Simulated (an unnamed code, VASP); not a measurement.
**One calculation of Cs, two programs**

```
Cs
1.0
     0.00000    5.55084    5.55084
     5.55084    0.00000    5.55084
     5.55084    5.55084    0.00000
Cs
2
Direct
  0.50000 0.50000 0.50000
  0.75000 0.75000 0.75000
```

Alike in both runs: functional PBEsol; k mesh 10 × 10 × 10; occupations gaussian, width 0.1 eV; no spin polarisation.

The unnamed code relaxed the structure, and its values are those at the end. VASP's run is a single point on that final structure, the one shown.

```csv
,VASP,unnamed code
version,VASP 6.6.1,unnamed code
potentials or method,"VASP PAW PBE potentials, release 64 (Cs_sv)","scalar-relativistic, plane waves, PAW"
plane-wave cutoff (eV),520,420
valence electrons in the cell,18,18
```

```csv
,VASP,unnamed code,unnamed code less VASP
gap on the k mesh at the Fermi level (eV),none,none,-
pressure (GPa),0.0,0.0,+0.01
```

VASP's potentials were made for PBE, not for PBEsol. A gap of «none» marks a metal or a gap that the smearing closes. The functional is the same, so the differences come from potentials, cutoffs and numerics.

Neither program's run includes spin-orbit coupling.
